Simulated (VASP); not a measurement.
Write the native input for VASP 6.6.1 that does the following.

| Item | Value |
| --- | --- |
| Task | dielectric tensor |
| Functional | PBEsol |
| Potentials or basis | VASP PAW PBE potentials, release 64 (B, N) |
| Cutoff | 520 eV |
| k mesh | 7 × 7 × 7 |
| Occupations | gaussian, width 0.01 eV |
| Spin | no spin polarisation |
| Dipole correction | no |
| Further INCAR settings | ALGO = Normal; EDIFF = 1e-08 |

The structure of BN lies in POSCAR:

```
BN
1.0
    1.2511220000      0.7223356235      3.3729343333
   -1.2511220000      0.7223356235      3.3729343333
    0.0000000000     -1.4446712470      3.3729343333
B N
1 1
Direct
    0.0003290000      0.0003290000      0.0003290000
    0.6672386667      0.6672386667      0.6672386667
```

The input as run:

INCAR

```
SYSTEM = BN
ALGO = Normal
EDIFF = 1E-8
ENCUT = 520
GGA = PS
GGA_COMPAT = .FALSE.
ISIF = 2
ISMEAR = 0
LASPH = .TRUE.
LCHARG = .FALSE.
LEPSILON = .TRUE.
LREAL = .FALSE.
LWAVE = .FALSE.
NELM = 120
PREC = Accurate
SIGMA = 0.01
```

KPOINTS

```
k-points
0
G
  7 7 7
  0 0 0
```

Potentials or basis: VASP PAW PBE potentials, release 64 (B, N).

Launch:

```console
$ cat potpaw_PBE.64/B/POTCAR potpaw_PBE.64/N/POTCAR > POTCAR
$ mpirun -np 1 vasp_std > vasp.out
```

Results of the run:

```
Band gap on the k mesh                  : 4.39 eV (least direct gap 5.11 eV)
Electronic dielectric tensor (diagonal) : 4.78, 4.78, 2.64
Born charges (mean of the diagonal)     : B +2.02; N -2.02 e
```

Caveat: the k points lie up to 0.42 Å⁻¹ apart.

Wall time 63 s on 1 thread of Intel(R) Xeon(R) 6975P-C (Granite Rapids), on a shared host, peak memory 0.2 GiB.
